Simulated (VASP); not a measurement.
Set up this calculation in VASP 6.6.1, as the native input.

```yaml
Task: single point
Functional: LDA
Potentials_or_basis: VASP PAW LDA potentials, release 64 (Mg, S)
Cutoff: 600 eV
k_mesh: 6 × 6 × 6
Occupations: gaussian, width 0.02 eV
Spin: no spin polarisation
Dipole_correction: no
Further_INCAR_settings: ALGO = Normal; EDIFF = 1e-06; NBANDS = 16
```

The structure of MgS lies in POSCAR:

```
MgS
1.0
    3.5812699234      0.0000000000      0.0000000000
    0.0000000000      3.5812699234      0.0000000000
    0.0000000000      0.0000000000      5.1635152246
Mg S
2 2
Direct
    0.0000000000      0.0000000000      0.0000000000
    0.5000000000      0.5000000000      0.5000000000
    0.5000000000      0.5000000000      0.0000000000
    0.0000000000      0.0000000000      0.5000000000
```

One way to write it, as run:

INCAR

```
PREC = Accurate
ENCUT = 600
EDIFF = 1E-6
ISMEAR = 0
SIGMA = 0.02
LREAL = False
LASPH = True
NELM = 120
ALGO = Normal
ISIF = 2
LWAVE = False
LCHARG = False
NBANDS = 16
GGA_COMPAT = False
```

KPOINTS

```
Automatic mesh
0
Gamma
  6 6 6
```

Potentials or basis: VASP PAW LDA potentials, release 64 (Mg, S).

The run is started by

```bash
$ cat potpaw_LDA.64/Mg/POTCAR potpaw_LDA.64/S/POTCAR > POTCAR
$ mpirun -np 1 vasp_std > vasp.out
```

It gave:

* Pressure: 1.1 GPa
* Band gap on the k mesh: 2.60 eV

Wall time 38 s on 1 thread of Intel(R) Xeon(R) Processor (Emerald Rapids), on a shared host, peak memory 0.19 GiB.
